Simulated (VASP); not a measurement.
# Cr in VASP: a series of runs

Cr is run at these levels: LDA; tasks: single point.

Program: VASP 6.6.1. These are calculated values, not measurements. Logs are shortened: lines on timing, memory, paths and dates and some standing lists are left out, and cuts for length are marked.

### Step 1. The cell of the first run

The cell holds a slab with vacuum, 6 atoms: a = 2.415 Å, b = 2.415 Å, c = 24.858 Å, α = 90.00°, β = 90.00°, γ = 109.47°.

### Step 2. Single point, LDA

The input, INCAR:

```
SYSTEM = Cr
PREC = Accurate
ENCUT = 520
EDIFF = 1E-6
ISMEAR = 0
SIGMA = 0.1
LREAL = .FALSE.
LASPH = .TRUE.
NELM = 100
ALGO = Fast
ISIF = 2
LWAVE = .FALSE.
LCHARG = .FALSE.
LDIPOL = .TRUE.
IDIPOL = 3
DIPOL = 0.5 0.5 0.500
NBANDS = 45
```

The input, KPOINTS:

```
Automatic mesh
0
G
  15 15 1
  0 0 0
```

The input, POSCAR:

```
Cr
1.0
    2.4147516485      0.0000000000      0.0000000000
   -0.8049172162      2.2766496874      0.0000000000
    0.0000000000      0.0000000000     24.8581823241
Cr
6
Direct
    0.5000000000      0.5000000000      0.3017115211
    0.0000000000      0.0000000000      0.3810269126
    0.5000000000      0.5000000000      0.4603423042
    0.0000000000      0.0000000000      0.5396576958
    0.5000000000      0.5000000000      0.6189730874
    0.0000000000      0.0000000000      0.6982884789
```

Potentials or basis: VASP PAW LDA potentials, release 64 (Cr_pv).

Run with:

```sh
$ cat potpaw_LDA.64/Cr_pv/POTCAR > POTCAR
$ mpirun -np 1 vasp_std > vasp.out
```

OUTCAR:

```text
SYSTEM = Cr
   PREC = Accurate
   ENCUT = 520
   EDIFF = 1E-6
   ISMEAR = 0
   LREAL = .FALSE.
   LASPH = .TRUE.
   NELM = 100
   ISIF = 2

 ion  position               nearest neighbor table
   1  0.500  0.500  0.302-   2 2.41   2 2.41   2 2.79   2 2.79
   2  0.000  0.000  0.381-   1 2.41   1 2.41   3 2.41   3 2.41   1 2.79   1 2.79   3 2.79   3 2.79

   3  0.500  0.500  0.460-   2 2.41   2 2.41   4 2.41   4 2.41   2 2.79   2 2.79   4 2.79   4 2.79

   4  0.000  0.000  0.540-   5 2.41   5 2.41   3 2.41   3 2.41   5 2.79   5 2.79   3 2.79   3 2.79

   5  0.500  0.500  0.619-   6 2.41   6 2.41   4 2.41   4 2.41   6 2.79   6 2.79   4 2.79   4 2.79

   6  0.000  0.000  0.698-   5 2.41   5 2.41   5 2.79   5 2.79

  LATTYP: Found a base centered orthorhombic cell.
 ALAT       =     2.7883150286
 B/A-ratio  =     1.4142135624
 C/A-ratio  =     8.9151269026

  Lattice vectors:

 A1 = (   2.4147516485,   0.0000000000,   0.0000000000)
 A2 = (  -0.8049172162,   2.2766496874,   0.0000000000)
 A3 = (   0.0000000000,   0.0000000000,  24.8581823241)

Analysis of symmetry for initial positions (statically):
=====================================================================
 Subroutine PRICEL returns:
 Original cell was already a primitive cell.

 Routine SETGRP: Setting up the symmetry group for a
 base centered orthorhombic supercell.

 Subroutine GETGRP returns: Found  8 space group operations
 (whereof  4 operations were pure point group operations)
 out of a pool of  8 trial point group operations.

The static configuration has the point symmetry C_2v.
 The point group associated with its full space group is D_2h.

Analysis of symmetry for dynamics (positions and initial velocities):
=====================================================================
 Subroutine PRICEL returns:
 Original cell was already a primitive cell.

 Routine SETGRP: Setting up the symmetry group for a
 base centered orthorhombic supercell.

 Subroutine GETGRP returns: Found  8 space group operations
 (whereof  4 operations were pure point group operations)
 out of a pool of  8 trial point group operations.

The dynamic configuration has the point symmetry C_2v.
 The point group associated with its full space group is D_2h.

 Subroutine INISYM returns: Found  8 space group operations
 (whereof  4 operations are pure point group operations),
 and found     1 'primitive' translations

----------------------------------------------------------------------------------------

                                     Primitive cell

  volume of cell :     136.6589

  direct lattice vectors                    reciprocal lattice vectors
     2.414751648  0.000000000  0.000000000     0.414121262  0.146413976  0.000000000
    -0.804917216  2.276649687  0.000000000     0.000000000  0.439241929  0.000000000
     0.000000000  0.000000000 24.858182324     0.000000000  0.000000000  0.040228203

  length of vectors
     2.414751648  2.414751649 24.858182324     0.439241929  0.439241929  0.040228203

  position of ions in fractional coordinates (direct lattice)
     0.500000000  0.500000000  0.301711521
     0.000000000  0.000000000  0.381026913
     0.500000000  0.500000000  0.460342304
     0.000000000  0.000000000  0.539657696
     0.500000000  0.500000000  0.618973087
     0.000000000  0.000000000  0.698288479

  ion indices of the primitive-cell ions
   primitive index   ion index
                 1           1
                 2           2
                 3           3
                 4           4
                 5           5
                 6           6

----------------------------------------------------------------------------------------

 KPOINTS: Automatic mesh

Automatic generation of k-mesh.
 Grid dimensions read from file:
 generate k-points for:   15   15    1

 Generating k-lattice:

  Cartesian coordinates                     Fractional coordinates (reciprocal lattice)
     0.027608084  0.009760932  0.000000000     0.066666667  0.000000000  0.000000000
     0.000000000  0.029282795  0.000000000     0.000000000  0.066666667  0.000000000
     0.000000000  0.000000000  0.040228203     0.000000000  0.000000000  1.000000000

  Length of vectors
     0.029282795  0.029282795  0.040228203

  Shift w.r.t. Gamma in fractional coordinates (k-lattice)
     0.000000000  0.000000000  0.000000000

 Subroutine IBZKPT returns following result:
 ===========================================

 Found     64 irreducible k-points:

 Following reciprocal coordinates:
            Coordinates               Weight
  0.000000  0.000000  0.000000      1.000000
  0.066667  0.000000  0.000000      4.000000
  0.133333  0.000000  0.000000      4.000000
  0.200000  0.000000  0.000000      4.000000
  0.266667  0.000000  0.000000      4.000000
  0.333333  0.000000  0.000000      4.000000
[... 16 lines left out ...]
  0.133333  0.133333  0.000000      2.000000
  0.200000  0.133333  0.000000      4.000000
 [... further k-points ...]
   k-points           NKPTS =     64   k-points in BZ     NKDIM =     64   number of bands    NBANDS=     45
   number of dos      NEDOS =    301   number of ions     NIONS =      6
   total plane-waves  NPLWV =  62208
   dimension x,y,z NGX =    18 NGY =   18 NGZ =  192
   dimension x,y,z NGXF=    36 NGYF=   36 NGZF=  384
   ions per type =               6
   NGX,Y,Z   is equivalent  to a cutoff of  12.39, 12.39, 12.84 a.u.
   NGXF,Y,Z  is equivalent  to a cutoff of  24.78, 24.78, 25.68 a.u.
 SYSTEM =  Cr
   PREC   = accura    normal or accurate (medium, high low for compatibility)
   ISTART =      0    job   : 0-new  1-cont  2-samecut
   ICHARG =      2    charge: 1-file 2-atom 10-const
   ISPIN  =      1    spin polarized calculation?
   LNONCOLLINEAR =      F non collinear calculations
   LSORBIT =      F    spin-orbit coupling
   LASPH  =      T    aspherical Exc in radial PAW
   ENCUT  =  520.0 eV  38.22 Ry    6.18 a.u.   4.49  4.49 46.22*2*pi/ulx,y,z
   NELM   =    100;   NELMIN=  2; NELMDL= -5     # of ELM steps
   EDIFF  = 0.1E-05   stopping-criterion for ELM
   LREAL  =      F    real-space projection
   EDIFFG = 0.1E-04   stopping-criterion for IOM
   NSW    =      0    number of steps for IOM
   IBRION =     -1    ionic relax: 0-MD 1-quasi-New 2-CG
   NFREE  =      0    steps in history (QN), initial steepest desc. (CG)
   ISIF   =      2    stress and relaxation
   ISYM   =      2    0-nonsym 1-usesym 2-fastsym
   POTIM  = 0.5000    time-step for ionic-motion
   TEBEG  =    0.0;   TEEND  =   0.0 temperature during run
   PSTRESS=    0.0 pullay stress
   NELECT =      72.0000    total number of electrons
   NUPDOWN=      -1.0000    fix difference up-down
   EMIN   =  10.00;   EMAX   =-10.00  energy-range for DOS
   EFERMI =   0.00;   METHOD = LEGACY
   ISMEAR =     0;   SIGMA  =   0.10  broadening in eV -4-tet -1-fermi 0-gaus
   EFERMI_NEDOS =   21; number of points for ismear=-14 and -15
   IALGO  =     68    algorithm
   IMIX   =      4    mixing-type and parameters
     AMIX     =   0.40;   BMIX     =  1.00
     AMIX_MAG =   1.60;   BMIX_MAG =  1.00
  volume/ion in A,a.u.               =      22.78       153.70
  Fermi-wavevector in a.u.,A,eV,Ry     =   1.322228  2.498648 23.786883  1.748287
  Thomas-Fermi vector in A             =   2.451924
   LORBIT       =      0    0 simple, 1 ext, 2 COOP (PROOUT), +10 PAW based schemes
   GGA     = CA    functional components
   LHFCALC =     F    Hartree Fock is set to
   AEXX    =    0.0000 exact exchange contribution
   IVDW    =     0    specifies the selected vdW correction
   LEPSILON=     F    determine dielectric tensor
   LRPA    =     F    only Hartree local field effects (RPA)
 non-spin polarized calculation
 RMM-DIIS sequential band-by-band and
 Gauss-broadening in eV      SIGMA  =   0.10
  energy-cutoff  :      520.00
  volume of cell :      136.66
 maximum number of plane-waves:      3751
 NGX is ok and might be reduce to    18

 dipolmoment           0.000000      0.000000      0.000000 electrons x Angstroem

 number of electron      71.9999969 magnetization

 dipolmoment           0.000000      0.000000     -0.000000 electrons x Angstroem

 Free energy of the ion-electron system (eV)
  ---------------------------------------------------
  ext. energy  EPLUGINS =         0.00000000
  ---------------------------------------------------
  free energy    TOTEN  =       -61.18047381 eV

  energy without entropy =      -61.15012231  energy(sigma->0) =      -61.16529806

 E-fermi :   2.9736     XC(G=0):  -7.7806

 val. band max:        2.9716230676   @ k =  -0.1333   0.1333   0.0000
 cond. band min:       2.9773390173   @ k =  -0.2000   0.1333   0.0000
 fundamental gap:      0.0057159497
 Fermi energy:         2.9736289567

 k-point     1 :       0.0000    0.0000    0.0000
  band No.  band energies     occupation
      1     -40.3722      2.00000
      2     -40.1971      2.00000
      3     -39.9458      2.00000
      4     -39.6838      2.00000
      5     -39.6349      2.00000
      6     -39.5756      2.00000
[... 37 lines left out ...]
     44       4.0839      0.00000
     45       4.1506      0.00000

 k-point     2 :       0.0667    0.0000    0.0000
  band No.  band energies     occupation
      1     -40.3580      2.00000
      2     -40.1902      2.00000
      3     -39.9517      2.00000
      4     -39.7068      2.00000
      5     -39.6452      2.00000
      6     -39.5815      2.00000
[... 37 lines left out ...]
     44       4.0037      0.00000
     45       4.1062      0.00000

 k-point     3 :       0.1333    0.0000    0.0000
  band No.  band energies     occupation
      1     -40.3171      2.00000
      2     -40.1730      2.00000
      3     -39.9744      2.00000
      4     -39.7750      2.00000
      5     -39.6839      2.00000
      6     -39.6117      2.00000
[... 997 lines left out ...]
     44       4.2554      0.00000
     45       4.3373      0.00000

 k-point    24 :       0.2000    0.1333    0.0000
  band No.  band energies     occupation
      1     -40.1740      2.00000
      2     -40.1530      2.00000
      3     -40.0697      2.00000
      4     -39.9948      2.00000
      5     -39.8354      2.00000
      6     -39.7385      2.00000
[... 37 lines left out ...]
     44       4.3777      0.00000
     45       4.4115      0.00000

 [... further k-points ...]

------------------------ aborting loop because EDIFF is reached ----------------------------------------

 vacuum level on the upper side and lower side of the slab       (xc-potential included)        -0.171        -0.171

  FORCE on cell =-STRESS in cart. coord.  units (eV):
  Direction    XX          YY          ZZ          XY          YZ          ZX
  --------------------------------------------------------------------------------------
  -------------------------------------------------------------------------------------
  Total       -3.6790099     -3.4516760     -2.0828488      0.3214986      0.0000000      0.0000000
  in kB      -43.1323861    -40.4671441    -24.4191348      3.7692214      0.0000000      0.0000000
  external PRESSURE =     -36.0062216 kB  Pullay stress =       0.0000000 kB

 VOLUME and BASIS-vectors are now :
 -----------------------------------------------------------------------------
  energy-cutoff  :      520.00
  volume of cell :      136.66
      direct lattice vectors                 reciprocal lattice vectors
     2.414751648  0.000000000  0.000000000     0.414121262  0.146413976  0.000000000
    -0.804917216  2.276649687  0.000000000     0.000000000  0.439241929  0.000000000
     0.000000000  0.000000000 24.858182324     0.000000000  0.000000000  0.040228203

 POSITION                                       TOTAL-FORCE (eV/Angst)
 -----------------------------------------------------------------------------------
      0.80492      1.13832      7.50000         0.000000      0.000000      0.514852
      0.00000      0.00000      9.47164         0.000000      0.000000     -0.521626
      0.80492      1.13832     11.44327        -0.000000      0.000000      0.021608
      0.00000      0.00000     13.41491        -0.000000      0.000000     -0.021608
      0.80492      1.13832     15.38655         0.000000      0.000000      0.521626
      0.00000      0.00000     17.35818         0.000000      0.000000     -0.514852
 -----------------------------------------------------------------------------------
    total drift:                                0.000000      0.000000      0.000000

  FREE ENERGIE OF THE ION-ELECTRON SYSTEM (eV)
  ---------------------------------------------------
  free  energy   TOTEN  =       -61.1804738070 eV

  energy  without entropy=      -61.1501223117  energy(sigma->0) =      -61.16529806

 vacuum level on the upper side and lower side of the slab         8.044         8.044
```

It took 13 min on 1 thread of Intel Xeon Platinum 8559C (Emerald Rapids), shared host; peak memory 0.37 GiB.

Results:

```
Free energy            : -61.1805 eV
Largest force          : 0.522 eV/Å
Band gap on the k mesh : zero (bands 36 and 37 overlap by 1.61 eV)
```

Forces on the atoms (eV/Å):
```
Cr   0.000  0.000  0.515
Cr   0.000  0.000 -0.522
Cr   0.000  0.000  0.022
Cr   0.000  0.000 -0.022
Cr   0.000  0.000  0.522
Cr   0.000  0.000 -0.515
```

Caveat: the run has no spin polarisation. Spin polarisation is off, so any magnetic state and its effect on volume and gap are missing.

### Step 3. Single point, LDA

The input, INCAR:

```
SYSTEM = Cr
  PREC = Accurate
  ENCUT = 520
  EDIFF = 1E-6
  ISMEAR = 0
  SIGMA = 0.1
  LREAL = .FALSE.
  LASPH = .TRUE.
  NELM = 80
  ALGO = Fast
  ISIF = 2
  LWAVE = .FALSE.
  LCHARG = .FALSE.
  LDIPOL = .TRUE.
  IDIPOL = 3
  DIPOL = 0.5 0.5 0.500
  NBANDS = 45
```

KPOINTS is that of step 2.

The input, POSCAR:

```
Cr
1.0
    2.4147516485      0.0000000000      0.0000000000
   -0.8049172162      2.2766496874      0.0000000000
    0.0000000000      0.0000000000     24.8581823241
Cr
6
Direct
    0.5000000000      0.5000000000      0.3048527679
    0.0000000000      0.0000000000      0.3806521682
    0.5000000000      0.5000000000      0.4603317562
    0.0000000000      0.0000000000      0.5396680360
    0.5000000000      0.5000000000      0.6193478847
    0.0000000000      0.0000000000      0.6951473869
```

Potentials or basis: VASP PAW LDA potentials, release 64 (Cr_pv).

Run with:

```sh
$ cat potpaw_LDA.64/Cr_pv/POTCAR > POTCAR
$ mpirun -np 1 vasp_std > vasp.out
```

Run time: 12 min. Hardware: 1 thread of Intel Xeon Platinum 8559C (Emerald Rapids), shared host; peak memory 0.37 GiB.

Results (log left out):

```
Free energy            : -61.2251 eV
Largest force          : 0.025 eV/Å
Band gap on the k mesh : zero (bands 36 and 37 overlap by 1.59 eV)
```

Forces in eV/Å, atoms in the order of the input:
```
Cr   0.000  0.000 -0.025
Cr   0.000  0.000  0.018
Cr   0.000  0.000 -0.002
Cr   0.000  0.000  0.002
Cr   0.000  0.000 -0.018
Cr   0.000  0.000  0.025
```

Levels at points of the mesh, in eV from the Fermi level:
```csv
k point,band 34,band 35,band 36,band 37,band 38,band 39
"(0.00, 0.00, 0.00)",-1.00,-0.91,-0.63,-0.47,0.39,0.46
```

Caveat: the run has no spin polarisation.
